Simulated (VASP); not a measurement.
A run of VASP 6.6.1 is set up as follows.

The input POSCAR:

```
Sb
1.0
    0.5778143363      2.3158392576      2.5583743668
    3.1374996847     -0.0122911457      3.0832502035
    2.5675550049      2.3166214093      0.5346692935
Sb
1
Direct
    0.0000000000      0.0000000000      0.0000000000
```

INCAR.step1

```
ALGO     = Normal         # electronic algorithm
EDIFF    = 1E-5           # SCF threshold, eV
ENCUT    = 520            # plane-wave cutoff, eV
GGA      = PE             # functional
ISIF     = 2              # what is computed and relaxed
ISMEAR   = -1             # smearing method
LASPH    = T              # aspherical terms in the spheres
LREAL    = F              # projectors in reciprocal space
LWAVE    = T              # write WAVECAR
NBANDS   = 8              # bands
NELM     = 60             # most SCF steps
PREC     = Accurate       # precision mode
SIGMA    = 0.05           # smearing width, eV
```

Contents of INCAR.step2:

```
ALGO     = Normal         # electronic algorithm
EDIFF    = 1E-7           # SCF threshold, eV
ENCUT    = 520            # plane-wave cutoff, eV
GGA      = PE             # functional
HFSCREEN = 0.2079         # screening, 1/A
ISIF     = 2              # what is computed and relaxed
ISMEAR   = -1             # smearing method
ISTART   = 1            
LASPH    = T              # aspherical terms in the spheres
LCHARG   = T              # write CHGCAR
LELF     = T              # ELF
LHFCALC  = T              # exact exchange
LREAL    = F              # projectors in reciprocal space
LVHAR    = T            
LWAVE    = F              # write WAVECAR
NBANDS   = 8              # bands
NELM     = 60             # most SCF steps
PREC     = Accurate       # precision mode
PRECFOCK = Normal       
SIGMA    = 0.05           # smearing width, eV
```

KPOINTS

```
k-points
0
Gamma
  5 5 5
```

Potentials or basis: VASP PAW PBE potentials, release 64 (Sb).

Command:

```bash
$ cat potpaw_PBE.64/Sb/POTCAR > POTCAR
$ cp INCAR.step1 INCAR
$ mpirun -np 1 vasp_std > vasp.out
$ cp INCAR.step2 INCAR
$ mpirun -np 1 vasp_std > vasp.out
```

Problem. Estimate the pressure.

Solution. -1.0 GPa.

Problem. Estimate the band gap on the k mesh.

Solution. Zero (an odd number of electrons rules out a gap without spin polarisation).

Stress tensor (GPa, compression positive):
```
-1.15  0.01  0.57
 0.01 -0.67  0.00
 0.57  0.00 -1.15
```

Caveat: the k points lie up to 0.52 Å⁻¹ apart, too coarse for converged energies and pressures of a metal; the PAW data sets were made with another functional, which shifts forces and pressure a little; spin-orbit coupling is left out, which moves the levels of the heavy elements; an odd number of electrons without spin polarisation forces a metal; a magnetic or distorted state may lie lower.

The HSE06 single point behind this took 35 min of wall time on one MPI rank of Intel Xeon Platinum 8375C (Ice Lake). The host was shared, so the time is rough.
